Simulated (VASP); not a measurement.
# Ti4O in VASP: relaxation of the atoms with PBEsol

Aim: the relaxation of the atoms of Ti4O with PBEsol.

Everything below comes from runs of VASP 6.6.1. Logs are shortened: lines on timing, memory, paths and dates and some standing lists are left out, and cuts for length are marked.

## Step 1: The cell of the first run

The cell holds a slab with vacuum, 5 atoms: a = 2.868 Å, b = 2.868 Å, c = 26.025 Å, α = 90.00°, β = 90.00°, γ = 120.00°.

## Step 2: Relaxation of the atoms, PBEsol

Contents of INCAR:

```
ALGO = Normal
DIPOL = 0.5 0.5 0.501
EDIFF = 1E-6
EDIFFG = -0.03
ENCUT = 520
GGA = PS
IBRION = 2
IDIPOL = 3
ISIF = 2
ISMEAR = 0
KPAR = 2
LASPH = T
LCHARG = F
LDIPOL = T
LREAL = F
LWAVE = F
NELM = 60
NSW = 90
PREC = Accurate
SIGMA = 0.1
```

Contents of KPOINTS:

```
k-points
0
Gamma
  12 12 1
```

Contents of POSCAR:

```
Ti4O
1.0
    2.8679135956      0.0000000000      0.0000000000
   -1.4339567978      2.4836860297      0.0000000000
    0.0000000000      0.0000000000     26.0249249357
Ti O
4 1
Selective dynamics
Direct
    0.6666666667      0.3333333333      0.3266099719  F F F
    0.3333333333      0.6666666667      0.4165868556  F F F
    0.0000000000      0.0000000000      0.5080269230  T T T
    0.6666666667      0.3333333333      0.5921085132  T T T
    0.1666666667     -0.1666666667      0.6597359897  T T T
```

Potentials or basis: VASP PAW PBE potentials, release 64 (Ti_sv, O).

Command:

```sh
$ cat potpaw_PBE.64/Ti_sv/POTCAR potpaw_PBE.64/O/POTCAR > POTCAR
$ mpirun -np 2 vasp_std > vasp.out
```

OUTCAR:

```text
EDIFF = 1E-6
   EDIFFG = -0.03
   ENCUT = 520
   GGA = PS
   IBRION = 2
   ISIF = 2
   ISMEAR = 0
   LASPH = T
   LREAL = F
   NELM = 60
   NSW = 90
   PREC = Accurate

 ion  position               nearest neighbor table
   1  0.667  0.333  0.327-   2 2.87   2 2.87   2 2.87
   2  0.333  0.667  0.417-   1 2.87   1 2.87   1 2.87   3 2.90   3 2.90   3 2.90
   3  0.000  0.000  0.508-   4 2.74   4 2.74   4 2.74   2 2.90   2 2.90   2 2.90
   4  0.667  0.333  0.592-   5 2.27   5 2.27   3 2.74   3 2.74   3 2.74
   5  0.167  0.833  0.660-   4 2.27   4 2.27

  LATTYP: Found a hexagonal cell.
 ALAT       =     2.8679135956
 C/A-ratio  =     9.0745149978

  Lattice vectors:

 A1 = (   2.8679135956,   0.0000000000,   0.0000000000)
 A2 = (  -1.4339567978,   2.4836860297,   0.0000000000)
 A3 = (   0.0000000000,   0.0000000000,  26.0249249357)

Analysis of symmetry for initial positions (statically):
=====================================================================
 Subroutine PRICEL returns:
 Original cell was already a primitive cell.

 Routine SETGRP: Setting up the symmetry group for a
 hexagonal supercell.

 Subroutine GETGRP returns: Found  2 space group operations
 (whereof  2 operations were pure point group operations)
 out of a pool of 24 trial point group operations.

The static configuration has the point symmetry C_1h.

Analysis of symmetry for dynamics (positions and initial velocities):
=====================================================================
 Subroutine PRICEL returns:
 Original cell was already a primitive cell.

 Routine SETGRP: Setting up the symmetry group for a
 hexagonal supercell.

 Subroutine GETGRP returns: Found  2 space group operations
 (whereof  2 operations were pure point group operations)
 out of a pool of 24 trial point group operations.

The dynamic configuration has the point symmetry C_1h.

Analysis of constrained symmetry for selective dynamics:
=====================================================================
 Subroutine PRICEL returns:
 Original cell was already a primitive cell.

 Routine SETGRP: Setting up the symmetry group for a
 hexagonal supercell.

 Subroutine GETGRP returns: Found  2 space group operations
 (whereof  2 operations were pure point group operations)
 out of a pool of 24 trial point group operations.

The constrained configuration has the point symmetry C_1h.

 Subroutine INISYM returns: Found  2 space group operations
 (whereof  2 operations are pure point group operations),
 and found     1 'primitive' translations

----------------------------------------------------------------------------------------

                                     Primitive cell

  volume of cell :     185.3755

  direct lattice vectors                    reciprocal lattice vectors
     2.867913596  0.000000000  0.000000000     0.348685540  0.201313690  0.000000000
    -1.433956798  2.483686030  0.000000000     0.000000000  0.402627380  0.000000000
     0.000000000  0.000000000 26.024924936     0.000000000  0.000000000  0.038424703

  length of vectors
     2.867913596  2.867913596 26.024924936     0.402627380  0.402627380  0.038424703

  position of ions in fractional coordinates (direct lattice)
     0.666666667  0.333333333  0.326609972
     0.333333333  0.666666667  0.416586856
     0.000000000  0.000000000  0.508026923
     0.666666667  0.333333333  0.592108513
     0.166666667  0.833333333  0.659735990

  ion indices of the primitive-cell ions
   primitive index   ion index
                 1           1
                 2           2
                 3           3
                 4           4
                 5           5

----------------------------------------------------------------------------------------

 KPOINTS: k-points

Automatic generation of k-mesh.
 Grid dimensions read from file:
 generate k-points for:   12   12    1

 Generating k-lattice:

  Cartesian coordinates                     Fractional coordinates (reciprocal lattice)
[... 47 lines left out ...]
   ions per type =               4   1
   NGX,Y,Z   is equivalent  to a cutoff of  13.91, 13.91, 12.52 a.u.
   NGXF,Y,Z  is equivalent  to a cutoff of  27.82, 27.82, 25.04 a.u.
 SYSTEM =  unknown system
   PREC   = accura    normal or accurate (medium, high low for compatibility)
   ISTART =      0    job   : 0-new  1-cont  2-samecut
   ICHARG =      2    charge: 1-file 2-atom 10-const
   ISPIN  =      1    spin polarized calculation?
   LNONCOLLINEAR =      F non collinear calculations
   LSORBIT =      F    spin-orbit coupling
   LASPH  =      T    aspherical Exc in radial PAW
   ENCUT  =  520.0 eV  38.22 Ry    6.18 a.u.   5.33  5.33 48.39*2*pi/ulx,y,z
   NELM   =     60;   NELMIN=  2; NELMDL= -5     # of ELM steps
   EDIFF  = 0.1E-05   stopping-criterion for ELM
   LREAL  =      F    real-space projection
   EDIFFG = -.3E-01   stopping-criterion for IOM
   NSW    =     90    number of steps for IOM
   IBRION =      2    ionic relax: 0-MD 1-quasi-New 2-CG
   NFREE  =      1    steps in history (QN), initial steepest desc. (CG)
   ISIF   =      2    stress and relaxation
   ISYM   =      2    0-nonsym 1-usesym 2-fastsym
   POTIM  = 0.5000    time-step for ionic-motion
   TEBEG  =    0.0;   TEEND  =   0.0 temperature during run
   PSTRESS=    0.0 pullay stress
   NELECT =      54.0000    total number of electrons
   NUPDOWN=      -1.0000    fix difference up-down
   EMIN   =  10.00;   EMAX   =-10.00  energy-range for DOS
   EFERMI =   0.00;   METHOD = LEGACY
   ISMEAR =     0;   SIGMA  =   0.10  broadening in eV -4-tet -1-fermi 0-gaus
   EFERMI_NEDOS =   21; number of points for ismear=-14 and -15
   IALGO  =     38    algorithm
   IMIX   =      4    mixing-type and parameters
     AMIX     =   0.40;   BMIX     =  1.00
     AMIX_MAG =   1.60;   BMIX_MAG =  1.00
  volume/ion in A,a.u.               =      37.08       250.20
  Fermi-wavevector in a.u.,A,eV,Ry     =   1.085231  2.050788 16.023926  1.177725
  Thomas-Fermi vector in A             =   2.221339
   LORBIT       =      0    0 simple, 1 ext, 2 COOP (PROOUT), +10 PAW based schemes
   GGA     = PS    functional components
   LHFCALC =     F    Hartree Fock is set to
   AEXX    =    0.0000 exact exchange contribution
   IVDW    =     0    specifies the selected vdW correction
   LEPSILON=     F    determine dielectric tensor
   LRPA    =     F    only Hartree local field effects (RPA)
 conjugate gradient relaxation of ions
 non-spin polarized calculation
 Gauss-broadening in eV      SIGMA  =   0.10
  energy-cutoff  :      520.00
  volume of cell :      185.38
 maximum number of plane-waves:      5023
 NGX is ok and might be reduce to    24

--------------------------------------- Ionic step        1  -------------------------------------------

 number of electron      54.0000004 magnetization

 Free energy of the ion-electron system (eV)
  ---------------------------------------------------
  ext. energy  EPLUGINS =         0.00000000
  ---------------------------------------------------
  free energy    TOTEN  =       -38.22767494 eV

  energy without entropy =      -38.19398666  energy(sigma->0) =      -38.21083080

------------------------ aborting loop because EDIFF is reached ----------------------------------------

  FORCE on cell =-STRESS in cart. coord.  units (eV):
  Direction    XX          YY          ZZ          XY          YZ          ZX
  --------------------------------------------------------------------------------------
  -------------------------------------------------------------------------------------
  Total       -0.7659069     -1.4078671    -10.1726661     -0.5559538      0.0006344     -0.0010991
  in kB       -6.6196394    -12.1680226    -87.9211030     -4.8050408      0.0054831     -0.0094992
  external PRESSURE =     -35.5695883 kB  Pullay stress =       0.0000000 kB
[... 98 lines left out ...]
  FREE ENERGIE OF THE ION-ELECTRON SYSTEM (eV)
  ---------------------------------------------------
  free  energy   TOTEN  =       -41.1664708566 eV

  energy  without entropy=      -41.1295940976  energy(sigma->0) =      -41.14803248

 E-fermi :  -0.0103     XC(G=0):  -5.2839

 val. band max:       -0.0142716631   @ k =   0.5000   0.4167   0.0000
 cond. band min:      -0.0081611179   @ k =   0.4167   0.3333   0.0000
 fundamental gap:      0.0061105453
 Fermi energy:        -0.0103491416

 k-point     1 :       0.0000    0.0000    0.0000
  band No.  band energies     occupation
      1     -56.7411      2.00000
      2     -56.6470      2.00000
      3     -56.4708      2.00000
      4     -56.0783      2.00000
      5     -33.2345      2.00000
      6     -33.1320      2.00000
[... 829 lines left out ...]
     31       1.1599      0.00000
     32       1.5397      0.00000

 [... further k-points ...]

 vacuum level on the upper side and lower side of the slab       (xc-potential included)        -0.135        -0.098

 dipolmoment           0.000000      0.000000     -0.003765 electrons x Angstroem

[... ionic steps 4 to 71 ...]

--------------------------------------- Ionic step       72  -------------------------------------------

 number of electron      54.0000004 magnetization

------------------------ aborting loop because EDIFF is reached ----------------------------------------
[... 73 lines left out ...]
--------------------------------------- Ionic step       74  -------------------------------------------

 number of electron      54.0000003 magnetization

 dipolmoment           0.000000      0.000000      0.024304 electrons x Angstroem

 Free energy of the ion-electron system (eV)
  ---------------------------------------------------
  ext. energy  EPLUGINS =         0.00000000
  ---------------------------------------------------
  free energy    TOTEN  =       -41.89213056 eV

  energy without entropy =      -41.85951106  energy(sigma->0) =      -41.87582081

 E-fermi :   0.2906     XC(G=0):  -5.2632

 val. band max:        0.2875333448   @ k =   0.5000   0.4167   0.0000
 cond. band min:       0.2909293848   @ k =   0.2500   0.0833   0.0000
 fundamental gap:      0.0033960400
 Fermi energy:         0.2905942556

 k-point     1 :       0.0000    0.0000    0.0000
  band No.  band energies     occupation
      1     -56.7698      2.00000
      2     -56.3049      2.00000
      3     -56.0647      2.00000
      4     -55.9242      2.00000
      5     -33.2051      2.00000
      6     -32.8421      2.00000
[... 832 lines left out ...]
 [... further k-points ...]

------------------------ aborting loop because EDIFF is reached ----------------------------------------

 vacuum level on the upper side and lower side of the slab       (xc-potential included)         0.296        -0.309

  FORCE on cell =-STRESS in cart. coord.  units (eV):
  Direction    XX          YY          ZZ          XY          YZ          ZX
  --------------------------------------------------------------------------------------
  -------------------------------------------------------------------------------------
  Total        2.5674317      2.6078704     -1.2131491      0.0350209     -0.0137537      0.0238221
  in kB       22.1899966     22.5395034    -10.4850985      0.3026817     -0.1188714      0.2058912
  external PRESSURE =      11.4148005 kB  Pullay stress =       0.0000000 kB
[... 20 lines left out ...]
  FREE ENERGIE OF THE ION-ELECTRON SYSTEM (eV)
  ---------------------------------------------------
  free  energy   TOTEN  =       -41.8921305640 eV

  energy  without entropy=      -41.8595110608  energy(sigma->0) =      -41.87582081

 reached required accuracy - stopping structural energy minimisation

 vacuum level on the upper side and lower side of the slab         5.601         4.983
```

Run time: 2.5 h. Hardware: 2 MPI ranks of Intel Xeon Platinum 8488C (Sapphire Rapids), shared host; peak memory 0.48 GiB.

Results:

```yaml
Free_energy: -41.8921 eV
Energy_gained_by_relaxing: 732.9 meV/atom
Ionic_steps: 74
Band_gap_on_the_k_mesh: zero (bands 27 and 28 overlap by 0.95 eV)
```

The path:
| step | energy change (eV) | largest force on free atoms (eV/Å) | pressure (GPa) |
| --- | --- | --- | --- |
| 1 | 0.0000 | 6.4291 | -3.56 |
| 3 | -2.9388 | 0.4518 | 0.11 |
| 5 | -2.9590 | 0.4312 | 0.05 |
| 7 | -2.9516 | 1.3555 | 1.58 |
| 9 | -3.0234 | 0.5766 | 0.59 |
| 11 | -3.0526 | 1.0591 | 0.24 |
| 13 | -3.1408 | 2.0787 | -0.06 |
| 15 | -3.1566 | 2.6726 | -0.20 |
| 17 | -3.2137 | 2.8112 | -0.12 |
| 19 | -3.1824 | 2.4143 | 1.79 |
| 21 | -3.2966 | 2.8538 | 0.51 |
| 23 | -3.4672 | 1.6149 | 1.24 |
| 25 | -3.5002 | 1.3248 | 1.78 |
| 27 | -3.5943 | 0.8401 | 1.33 |
| 29 | -3.6362 | 0.3491 | 0.95 |
| 31 | -3.6471 | 0.0974 | 0.89 |
| 33 | -3.6480 | 0.1404 | 1.01 |
| 35 | -3.6481 | 0.1942 | 1.06 |
| 37 | -3.6488 | 0.1790 | 1.07 |
| 39 | -3.6513 | 0.1236 | 1.11 |
| 41 | -3.6533 | 0.1196 | 1.19 |
| 43 | -3.6547 | 0.0743 | 1.20 |
| 45 | -3.6550 | 0.0540 | 1.25 |
| 47 | -3.6552 | 0.0463 | 1.21 |
| 49 | -3.6558 | 0.0664 | 1.22 |
| 51 | -3.6564 | 0.1077 | 1.23 |
| 53 | -3.6572 | 0.0788 | 1.20 |
| 55 | -3.6587 | 0.1016 | 1.07 |
| 57 | -3.6598 | 0.0912 | 1.11 |
| 59 | -3.6600 | 0.1258 | 1.12 |
| 61 | -3.6616 | 0.0433 | 1.00 |
| 63 | -3.6617 | 0.0426 | 1.01 |
| 65 | -3.6626 | 0.0580 | 1.06 |
| 67 | -3.6628 | 0.0961 | 1.10 |
| 69 | -3.6632 | 0.0761 | 1.10 |
| 71 | -3.6639 | 0.0755 | 1.07 |
| 73 | -3.6644 | 0.0404 | 1.15 |
| 74 | -3.6645 | 0.0261 | 1.14 |

Final structure:
```xyz
5
Lattice="2.8679 0.0000 0.0000 -1.4340 2.4837 0.0000 0.0000 0.0000 26.0249" Properties=species:S:1:pos:R:3 pbc="T T T"
Ti    1.4340    0.8279    8.5000
Ti    0.0000    1.6558   10.8416
Ti    2.8647    0.0019   13.1641
Ti    1.4258    0.8326   15.6240
O    -0.0102    1.6617   16.5254
```

Levels at points of the mesh, in eV from the Fermi level:
```tsv
k point	band 23	band 24	band 25	band 26	band 27	band 28	band 29	band 30	band 31	band 32
(0.00, 0.00, 0.00)	-3.13	-0.96	-0.07	0.43	0.63	0.82	0.82	1.02	1.02	1.06
(0.50, 0.00, 0.00)	-1.94	-1.58	-1.17	-0.46	0.07	0.48	0.88	1.09	1.12	1.66
(0.50, 0.50, 0.00)	-1.94	-1.59	-1.18	-0.46	0.08	0.48	0.89	1.09	1.13	1.67
```

Caveat: the PAW data sets were made with another functional, which shifts forces and pressure a little.
